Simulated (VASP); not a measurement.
# Cr: single point with PBE

The system is Cr.

```xyz
1
Lattice="-1.4702 1.4702 1.4702 1.4702 -1.4702 1.4702 1.4702 1.4702 -1.4702" Properties=species:S:1:pos:R:3 pbc="T T T"
Cr    0.0000    0.0000    0.0000
```

This cell differs from its parent crystal: W replaced by Cr, lengths x 0.915, strained.

| Item | Value |
| --- | --- |
| Program | VASP 6.6.1 |
| Task | single point |
| Functional | PBE |
| Potentials or basis | VASP PAW PBE potentials, release 64 (Cr_pv) |
| Cutoff | 520 eV |
| k mesh | 20 × 20 × 20 |
| Occupations | gaussian, width 0.1 eV |
| Spin | no spin polarisation |

```json
{
 "Pressure": "-20.5 GPa",
 "Band gap on the k mesh": "zero (band 6 reaches 11.79 eV, above the bottom of band 7 at 8.86 eV)"
}
```

Levels at points of the mesh, in eV from the Fermi level:
| k point | band 2 | band 3 | band 4 | band 5 | band 6 | band 7 | band 8 | band 9 | band 10 | band 11 |
| --- | --- | --- | --- | --- | --- | --- | --- | --- | --- | --- |
| (0.00, 0.00, 0.00) | -42.86 | -42.86 | -7.50 | -0.81 | -0.81 | -0.81 | 1.01 | 1.01 | 7.05 | 21.54 |
| (0.50, 0.00, 0.00) | -43.07 | -42.86 | -3.98 | -2.16 | 0.91 | 0.99 | 1.29 | 2.46 | 7.04 | 8.83 |
| (0.50, 0.50, 0.50) | -43.32 | -43.32 | -3.76 | -3.76 | 2.12 | 2.12 | 2.12 | 7.04 | 9.78 | 9.78 |

It took 17 s on 1 thread of Intel(R) Xeon(R) 6975P-C (Granite Rapids) (shared host), peak memory 0.15 GiB.

Caveat: the cell differs from its parent crystal (W replaced by Cr, lengths x 0.915, strained); the run has no spin polarisation. Spin polarisation is off, so any magnetic state and its effect on volume and gap are missing.
